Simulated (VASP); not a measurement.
# TiSi2 (Cmcm) in VASP: further runs

The runs below take TiSi2 through single point, with PBE.

Everything below comes from runs of VASP 6.6.1. Logs are shortened: lines on timing, memory, paths and dates and some standing lists are left out, and cuts for length are marked.

## (1) The cell of the first run

It takes space group Cmcm (No. 63, orthorhombic). The conventional cell has a = 3.642 Å, b = 13.378 Å, c = 3.675 Å, α = 90.00°, β = 90.00°, γ = 90.00°. Ti (site symmetry m2m) has 10 Si at 2.65 to 2.83 Å and 2 Ti at 3.32 Å within 3.5 Å. Si (site symmetry m2m) has 6 Si at 2.42 to 3.15 Å and 6 Ti at 2.65 to 2.83 Å within 3.2 Å. Si (site symmetry m2m) has 8 Si at 2.59 to 3.15 Å and 4 Ti at 2.68 to 2.69 Å within 3.4 Å.

## (2) Single point, PBE (14.92 Å³/atom)

File INCAR:

```
PREC = Accurate ; ENCUT = 520
EDIFF = 1E-6 ; ISMEAR = 0
SIGMA = 0.15 ; LREAL = False
LASPH = True ; NELM = 60
ALGO = Normal ; ISIF = 2
LWAVE = False ; LCHARG = False
GGA = PE ; NBANDS = 29
```

File KPOINTS:

```
regular mesh
0
Gamma
  12 12 12
```

File POSCAR:

```
TiSi2
1.0
    1.8211775495     -6.6888137340      0.0000000000
    1.8211775495      6.6888137340      0.0000000000
    0.0000000000      0.0000000000      3.6749116313
Ti Si
2 4
Direct
    0.8968075259      0.1031924741      0.7500000000
    0.1031924741      0.8968075259      0.2500000000
    0.5591373592      0.4408626408      0.7500000000
    0.4408626408      0.5591373592      0.2500000000
    0.2498287182      0.7501712818      0.7500000000
    0.7501712818      0.2498287182      0.2500000000
```

Potentials or basis: VASP PAW PBE potentials, release 64 (Ti_sv, Si).

Run with:

```sh
> cat potpaw_PBE.64/Ti_sv/POTCAR potpaw_PBE.64/Si/POTCAR > POTCAR
> mpirun -np 1 vasp_std > vasp.out
```

OUTCAR:

```text
PREC = Accurate
   ENCUT = 520
   EDIFF = 1E-6
   ISMEAR = 0
   LREAL = False
   LASPH = True
   NELM = 60
   ISIF = 2
   GGA = PE

 ion  position               nearest neighbor table
   1  0.897  0.103  0.750-   4 2.65   4 2.65   4 2.65   4 2.65   5 2.68   5 2.68   6 2.69   6 2.69
                             3 2.83   3 2.83
   2  0.103  0.897  0.250-   3 2.65   3 2.65   3 2.65   3 2.65   6 2.68   6 2.68   5 2.69   5 2.69
                             4 2.83   4 2.83
   3  0.559  0.441  0.750-   4 2.42   4 2.42   2 2.65   2 2.65   2 2.65   2 2.65   1 2.83   1 2.83
                             5 3.13   5 3.13   6 3.15   6 3.15
   4  0.441  0.559  0.250-   3 2.42   3 2.42   1 2.65   1 2.65   1 2.65   1 2.65   2 2.83   2 2.83
                             6 3.13   6 3.13   5 3.15   5 3.15
   5  0.250  0.750  0.750-   6 2.59   6 2.59   6 2.59   6 2.59   1 2.68   1 2.68   2 2.69   2 2.69
                             3 3.13   3 3.13   4 3.15   4 3.15
   6  0.750  0.250  0.250-   5 2.59   5 2.59   5 2.59   5 2.59   2 2.68   2 2.68   1 2.69   1 2.69
                             4 3.13   4 3.13   3 3.15   3 3.15

  LATTYP: Found a base centered orthorhombic cell.
 ALAT       =     3.6423550990
 B/A-ratio  =     3.6727960631
 C/A-ratio  =     1.0089383191

  Lattice vectors:

 A1 = (   1.8211775495,  -6.6888137340,   0.0000000000)
 A2 = (   1.8211775495,   6.6888137340,   0.0000000000)
 A3 = (   0.0000000000,   0.0000000000,   3.6749116313)

Analysis of symmetry for initial positions (statically):
=====================================================================
 Subroutine PRICEL returns:
 Original cell was already a primitive cell.

 Routine SETGRP: Setting up the symmetry group for a
 base centered orthorhombic supercell.

 Subroutine GETGRP returns: Found  8 space group operations
 (whereof  4 operations were pure point group operations)
 out of a pool of  8 trial point group operations.

The static configuration has the point symmetry C_2h.
 The point group associated with its full space group is D_2h.

Analysis of symmetry for dynamics (positions and initial velocities):
=====================================================================
 Subroutine PRICEL returns:
 Original cell was already a primitive cell.

 Routine SETGRP: Setting up the symmetry group for a
 base centered orthorhombic supercell.

 Subroutine GETGRP returns: Found  8 space group operations
 (whereof  4 operations were pure point group operations)
 out of a pool of  8 trial point group operations.

The dynamic configuration has the point symmetry C_2h.
 The point group associated with its full space group is D_2h.

 Subroutine INISYM returns: Found  8 space group operations
 (whereof  4 operations are pure point group operations),
 and found     1 'primitive' translations

----------------------------------------------------------------------------------------

                                     Primitive cell

  volume of cell :      89.5320

  direct lattice vectors                    reciprocal lattice vectors
     1.821177549 -6.688813734  0.000000000     0.274547641 -0.074751670  0.000000000
     1.821177549  6.688813734  0.000000000     0.274547641  0.074751670  0.000000000
     0.000000000  0.000000000  3.674911631     0.000000000  0.000000000  0.272115387

  length of vectors
     6.932309632  6.932309632  3.674911631     0.284542122  0.284542122  0.272115387

  position of ions in fractional coordinates (direct lattice)
     0.896807526  0.103192474  0.750000000
     0.103192474  0.896807526  0.250000000
     0.559137359  0.440862641  0.750000000
     0.440862641  0.559137359  0.250000000
     0.249828718  0.750171282  0.750000000
     0.750171282  0.249828718  0.250000000

  ion indices of the primitive-cell ions
   primitive index   ion index
                 1           1
                 2           2
                 3           3
                 4           4
                 5           5
                 6           6

----------------------------------------------------------------------------------------

 KPOINTS: regular mesh

Automatic generation of k-mesh.
 Grid dimensions read from file:
 generate k-points for:   12   12   12

 Generating k-lattice:

  Cartesian coordinates                     Fractional coordinates (reciprocal lattice)
     0.022878970 -0.006229306  0.000000000     0.083333333  0.000000000  0.000000000
     0.022878970  0.006229306  0.000000000     0.000000000  0.083333333  0.000000000
     0.000000000  0.000000000  0.022676282     0.000000000  0.000000000  0.083333333

  Length of vectors
     0.023711844  0.023711844  0.022676282

  Shift w.r.t. Gamma in fractional coordinates (k-lattice)
     0.000000000  0.000000000  0.000000000

 Subroutine IBZKPT returns following result:
 ===========================================

 Found    301 irreducible k-points:

 Following reciprocal coordinates:
            Coordinates               Weight
  0.000000  0.000000  0.000000      1.000000
  0.083333 -0.000000  0.000000      4.000000
  0.166667  0.000000  0.000000      4.000000
  0.250000  0.000000  0.000000      4.000000
  0.333333 -0.000000  0.000000      4.000000
  0.416667  0.000000  0.000000      4.000000
[... 16 lines left out ...]
  0.500000  0.166667  0.000000      4.000000
 -0.416667  0.166667  0.000000      4.000000
 [... further k-points ...]
   k-points           NKPTS =    301   k-points in BZ     NKDIM =    301   number of bands    NBANDS=     29
   number of dos      NEDOS =    301   number of ions     NIONS =      6
   total plane-waves  NPLWV =  81648
   dimension x,y,z NGX =    54 NGY =   54 NGZ =   28
   dimension x,y,z NGXF=   108 NGYF=  108 NGZF=   56
   ions per type =               2   4
   NGX,Y,Z   is equivalent  to a cutoff of  12.95, 12.95, 12.67 a.u.
   NGXF,Y,Z  is equivalent  to a cutoff of  25.90, 25.90, 25.33 a.u.
 SYSTEM =  unknown system
   PREC   = accura    normal or accurate (medium, high low for compatibility)
   ISTART =      0    job   : 0-new  1-cont  2-samecut
   ICHARG =      2    charge: 1-file 2-atom 10-const
   ISPIN  =      1    spin polarized calculation?
   LNONCOLLINEAR =      F non collinear calculations
   LSORBIT =      F    spin-orbit coupling
   LASPH  =      T    aspherical Exc in radial PAW
   ENCUT  =  520.0 eV  38.22 Ry    6.18 a.u.  12.89 12.89  6.83*2*pi/ulx,y,z
   NELM   =     60;   NELMIN=  2; NELMDL= -5     # of ELM steps
   EDIFF  = 0.1E-05   stopping-criterion for ELM
   LREAL  =      F    real-space projection
[... 7 lines left out ...]
   TEBEG  =    0.0;   TEEND  =   0.0 temperature during run
   PSTRESS=    0.0 pullay stress
   NELECT =      40.0000    total number of electrons
   NUPDOWN=      -1.0000    fix difference up-down
   EMIN   =  10.00;   EMAX   =-10.00  energy-range for DOS
   EFERMI =   0.00;   METHOD = LEGACY
   ISMEAR =     0;   SIGMA  =   0.15  broadening in eV -4-tet -1-fermi 0-gaus
   EFERMI_NEDOS =   21; number of points for ismear=-14 and -15
   IALGO  =     38    algorithm
   IMIX   =      4    mixing-type and parameters
     AMIX     =   0.40;   BMIX     =  1.00
     AMIX_MAG =   1.60;   BMIX_MAG =  1.00
  volume/ion in A,a.u.               =      14.92       100.70
  Fermi-wavevector in a.u.,A,eV,Ry     =   1.251513  2.365017 21.310602  1.566285
  Thomas-Fermi vector in A             =   2.385457
   LORBIT       =      0    0 simple, 1 ext, 2 COOP (PROOUT), +10 PAW based schemes
   GGA     = PE    functional components
   LHFCALC =     F    Hartree Fock is set to
   AEXX    =    0.0000 exact exchange contribution
   IVDW    =     0    specifies the selected vdW correction
   LEPSILON=     F    determine dielectric tensor
   LRPA    =     F    only Hartree local field effects (RPA)
 non-spin polarized calculation
 Gauss-broadening in eV      SIGMA  =   0.15
  energy-cutoff  :      520.00
  volume of cell :       89.53
 maximum number of plane-waves:      2438
 NGX is ok and might be reduce to    54

 number of electron      39.9999996 magnetization

 Free energy of the ion-electron system (eV)
  ---------------------------------------------------
  ext. energy  EPLUGINS =         0.00000000
  ---------------------------------------------------
  free energy    TOTEN  =       -40.63025974 eV

  energy without entropy =      -40.60942772  energy(sigma->0) =      -40.61984373

 E-fermi :   9.9080     XC(G=0): -11.4189

 val. band max:        9.9068297647   @ k =   0.5000   0.0833   0.0833
 cond. band min:       9.9206023502   @ k =   0.4167   0.4167   0.1667
 fundamental gap:      0.0137725855
 Fermi energy:         9.9080264610

 k-point     1 :       0.0000    0.0000    0.0000
  band No.  band energies     occupation
      1     -47.0183      2.00000
      2     -47.0096      2.00000
      3     -23.3287      2.00000
      4     -23.3264      2.00000
      5     -23.3259      2.00000
      6     -23.3166      2.00000
[... 21 lines left out ...]
     28      12.7654      0.00000
     29      12.8738      0.00000

 k-point     2 :       0.0833   -0.0000    0.0000
  band No.  band energies     occupation
      1     -47.0181      2.00000
      2     -47.0094      2.00000
      3     -23.3323      2.00000
      4     -23.3261      2.00000
      5     -23.3252      2.00000
      6     -23.3198      2.00000
[... 21 lines left out ...]
     28      12.7992      0.00000
     29      12.8680      0.00000

 k-point     3 :       0.1667    0.0000    0.0000
  band No.  band energies     occupation
      1     -47.0176      2.00000
      2     -47.0090      2.00000
      3     -23.3420      2.00000
      4     -23.3286      2.00000
      5     -23.3251      2.00000
      6     -23.3234      2.00000
[... 21 lines left out ...]
     28      12.7870      0.00000
     29      13.1456      0.00000

 k-point     4 :       0.2500    0.0000    0.0000
  band No.  band energies     occupation
      1     -47.0169      2.00000
      2     -47.0083      2.00000
      3     -23.3553      2.00000
      4     -23.3404      2.00000
      5     -23.3238      2.00000
      6     -23.3209      2.00000
[... 597 lines left out ...]
     28      12.9727      0.00000
     29      13.3097      0.00000

 k-point    23 :       0.5000    0.1667    0.0000
  band No.  band energies     occupation
      1     -47.0161      2.00000
      2     -47.0077      2.00000
      3     -23.3687      2.00000
      4     -23.3522      2.00000
      5     -23.3224      2.00000
      6     -23.3171      2.00000
[... 21 lines left out ...]
     28      12.8806      0.00000
     29      13.2865      0.00000

 k-point    24 :      -0.4167    0.1667    0.0000
  band No.  band energies     occupation
      1     -47.0168      2.00000
      2     -47.0084      2.00000
      3     -23.3555      2.00000
      4     -23.3403      2.00000
      5     -23.3236      2.00000
      6     -23.3191      2.00000
[... 21 lines left out ...]
     28      12.6958      0.00000
     29      13.6151      0.00000

 [... further k-points ...]
[... 5 lines left out ...]
  --------------------------------------------------------------------------------------
  -------------------------------------------------------------------------------------
  Total       -4.4783415      0.0955528     -4.8459708      0.0000000     -0.0000000      0.0000000
  in kB      -80.1400306      1.7099198    -86.7187653      0.0000000     -0.0000000      0.0000000
  external PRESSURE =     -55.0496254 kB  Pullay stress =       0.0000000 kB

 VOLUME and BASIS-vectors are now :
 -----------------------------------------------------------------------------
  energy-cutoff  :      520.00
  volume of cell :       89.53
      direct lattice vectors                 reciprocal lattice vectors
     1.821177549 -6.688813734  0.000000000     0.274547641 -0.074751670  0.000000000
     1.821177549  6.688813734  0.000000000     0.274547641  0.074751670  0.000000000
     0.000000000  0.000000000  3.674911631     0.000000000  0.000000000  0.272115387

 POSITION                                       TOTAL-FORCE (eV/Angst)
 -----------------------------------------------------------------------------------
      1.82118     -5.30834      2.75618         0.000000     -0.184915     -0.000000
      1.82118      5.30834      0.91873         0.000000      0.184915     -0.000000
      1.82118     -0.79112      2.75618         0.000000     -0.061166     -0.000000
      1.82118      0.79112      0.91873         0.000000      0.061166     -0.000000
      1.82118      3.34670      2.75618         0.000000      0.017337     -0.000000
      1.82118     -3.34670      0.91873         0.000000     -0.017337      0.000000
 -----------------------------------------------------------------------------------
    total drift:                                0.000000      0.000000      0.000000

  FREE ENERGIE OF THE ION-ELECTRON SYSTEM (eV)
  ---------------------------------------------------
  free  energy   TOTEN  =       -40.6302597362 eV

  energy  without entropy=      -40.6094277206  energy(sigma->0) =      -40.61984373
```

Wall time 31 min (1 thread of Intel Xeon Platinum 8259CL at 2.50GHz (Skylake/Cascade Lake), shared host); peak memory 0.73 GiB.

What came out:

- Free energy: -40.6303 eV
- Pressure: -5.5 GPa
- Largest force: 0.185 eV/Å
- Band gap on the k mesh: zero (bands 20 and 21 overlap by 0.93 eV)

Forces on the atoms (eV/Å):
```
Ti   0.000 -0.185  0.000
Ti   0.000  0.185  0.000
Si   0.000 -0.061  0.000
Si   0.000  0.061  0.000
Si   0.000  0.017  0.000
Si   0.000 -0.017  0.000
```

Caveat: the stress differs along the axes, from -9 to 0 GPa.

## (3) Single point, PBE (14.92 Å³/atom)

File INCAR:

```
SYSTEM = TiSi2
  PREC = Accurate
  ENCUT = 520
  EDIFF = 1E-6
  ISMEAR = 0
  SIGMA = 0.15
  LREAL = .FALSE.
  LASPH = .TRUE.
  NELM = 60
  ALGO = Normal
  ISIF = 2
  LWAVE = .FALSE.
  LCHARG = .FALSE.
  GGA = PE
  NBANDS = 29
```

File KPOINTS:

```
Automatic mesh
0
G
  12 12 12
  0 0 0
```

Changes to POSCAR since step 2:

```diff
@@ -2,5 +2,5 @@
 1.0
-    1.8211775495     -6.6888137340      0.0000000000
-    1.8211775495      6.6888137340      0.0000000000
-    0.0000000000      0.0000000000      3.6749116313
+    1.7731489341     -7.0560759594      0.0000000000
+    1.7731489341      7.0560759594      0.0000000000
+    0.0000000000      0.0000000000      3.5779958102
 Ti Si
```

Potentials or basis: VASP PAW PBE potentials, release 64 (Ti_sv, Si).

Run with:

```sh
> cat potpaw_PBE.64/Ti_sv/POTCAR potpaw_PBE.64/Si/POTCAR > POTCAR
> mpirun -np 1 vasp_std > vasp.out
```

Wall time 34 min (1 thread of Intel Xeon Platinum 8259CL at 2.50GHz (Skylake/Cascade Lake), shared host); peak memory 0.74 GiB.

It converged, with:

```
Free energy            : -40.6629 eV
Pressure               : -4.1 GPa
Largest force          : 0.361 eV/Å
Band gap on the k mesh : zero (bands 20 and 21 overlap by 0.93 eV)
```

Forces on the atoms (eV/Å):
```
Ti   0.000  0.361  0.000
Ti   0.000 -0.361  0.000
Si   0.000  0.287  0.000
Si   0.000 -0.287  0.000
Si   0.000 -0.012  0.000
Si   0.000  0.012  0.000
```

Stress tensor (GPa, compression positive):
```
-1.71  0.00  0.00
 0.00 -8.28  0.00
 0.00  0.00 -2.27
```

Levels at points of the mesh, in eV from the Fermi level:
| k point | band 17 | band 18 | band 19 | band 20 | band 21 | band 22 | band 23 | band 24 |
| --- | --- | --- | --- | --- | --- | --- | --- | --- |
| (0.00, 0.00, 0.00) | -2.25 | -2.00 | -1.82 | 0.51 | 0.60 | 0.79 | 0.86 | 1.29 |
| (0.50, 0.00, 0.00) | -1.61 | -1.49 | -0.66 | -0.45 | -0.42 | 1.28 | 1.36 | 1.66 |
| (0.50, 0.50, 0.00) | -2.25 | -1.69 | -1.29 | 0.46 | 0.68 | 0.86 | 0.87 | 0.89 |
| (0.00, 0.00, 0.50) | -1.66 | -1.66 | -0.03 | -0.03 | 0.56 | 0.56 | 1.49 | 1.49 |
| (0.50, 0.00, 0.50) | -3.27 | -3.27 | -2.34 | -2.34 | 1.57 | 1.57 | 1.85 | 1.85 |
| (0.50, 0.50, 0.50) | -1.85 | -1.85 | -0.69 | -0.69 | 0.37 | 0.37 | 1.63 | 1.63 |

Caveat: the stress differs along the axes, from -8 to -2 GPa.

(Continued in part 2 of 3.)
